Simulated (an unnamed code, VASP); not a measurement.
**Two plane-wave programs on Si2Se**

```
Si Se
1.0
     4.78807    0.00000    0.00000
     0.00000    5.84381    0.00000
     0.00000    0.00000    3.64810
Si Se
4 2
Direct
  0.20040 0.37870 0.00000
  0.79960 0.62130 0.00000
  0.70040 0.12130 0.50000
  0.29960 0.87870 0.50000
  0.00000 0.00000 0.00000
  0.50000 0.50000 0.50000
```

Alike in both runs: task single point; functional PBE; k mesh 4 × 4 × 6; occupations gaussian, width 0.1 eV; no spin polarisation.

```csv
,VASP,unnamed code
version,VASP 6.6.1,unnamed code
potentials or method,"VASP PAW PBE potentials, release 64 (Si, Se)","scalar-relativistic, plane waves, PAW"
plane-wave cutoff (eV),520,420
valence electrons in the cell,28,48
```

```csv
,VASP,unnamed code,unnamed code less VASP
gap on the k mesh at the Fermi level (eV),none,none,-
pressure (GPa),19.0,18.9,-0.08
"traceless stress, the component that is largest in VASP (GPa)",3.27,3.24,-0.027
rms of the force components (eV/Å),0.581,0.577,-0.0038
```

Atom by atom the forces differ by 0.004 eV/Å (rms over components). A gap of «none» marks a metal or a gap that the smearing closes. VASP's potentials hold 28 valence electrons a cell and the unnamed code's 48, so a difference there can come from the potentials and not from the codes.

Run times:

|  | VASP | unnamed code |
| --- | --- | --- |
| wall time | not given | 7.2 s |
| run on | 1 core | 1 thread |
| processor | Intel Xeon 8259CL | Arm Neoverse V1 |
| launch command | `mpirun -np 1 vasp_std > vasp.out` | `dft run input.yaml --threads 1 --pin off --max-ram 2560MiB --backend cpu --events-out ev --progress --plain --runs-dir out` |

Each time is that of a single run on a shared host, so it is rough. A run may also have computed things that aren't shown. The unnamed code was a development build.
